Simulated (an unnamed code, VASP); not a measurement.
# InP in VASP and in the unnamed code

```xyz
16
Lattice="0.0000 5.8610 5.8610 5.8610 0.0000 5.8610 5.8610 5.8610 0.0000" Properties=species:S:1:pos:R:3 pbc="T T T"
In    0.0000    0.0000    0.0000
In    2.9305    2.9305    0.0000
In    2.9305    0.0000    2.9305
In    5.8610    2.9305    2.9305
In    0.0000    2.9305    2.9305
In    2.9305    5.8610    2.9305
In    2.9305    2.9305    5.8610
In    5.8610    5.8610    5.8610
P     1.4652    1.4652    1.4652
P     4.3957    4.3957    1.4652
P     4.3957    1.4652    4.3957
P     7.3262    4.3957    4.3957
P     1.4652    4.3957    4.3957
P     4.3957    7.3262    4.3957
P     4.3957    4.3957    7.3262
P     7.3262    7.3262    7.3262
```

Alike in both runs: task single point; functional PBE; k mesh 4 × 4 × 4; no spin polarisation.

|  | VASP | unnamed code |
| --- | --- | --- |
| version | VASP 6.6.1 | unnamed code |
| potentials or method | VASP PAW PBE potentials, release 64 (In_d, P) | scalar-relativistic, plane waves, PAW |
| plane-wave cutoff (eV) | 500 | 420 |
| occupations | gaussian, width 0.01 eV | fixed |
| valence electrons in the cell | 144 | 144 |

The unnamed code gave:

- gap on the k mesh at the Fermi level (eV): 0.72
- least direct gap on the mesh (eV): 0.72

Task: What did VASP give for the same quantities?

Result: gap on the k mesh at the Fermi level (eV): 0.71; least direct gap on the mesh (eV): 0.71.

Run times:

|  | VASP | unnamed code |
| --- | --- | --- |
| wall time | not given | 48 s |
| run on | 1 core | 4 threads |
| processor | virtual AMD Turin | Arm Neoverse V1 |
| launch command | `mpirun -np 1 vasp_std > vasp.out` | `dft run input.yaml --threads 4 --pin off --max-ram 10240MiB --backend cpu --events-out ev --progress --plain --runs-dir out` |

Each time is that of a single run on a host shared with other jobs, which can slow it. A run may also have computed things that aren't shown. The unnamed code was a development build.
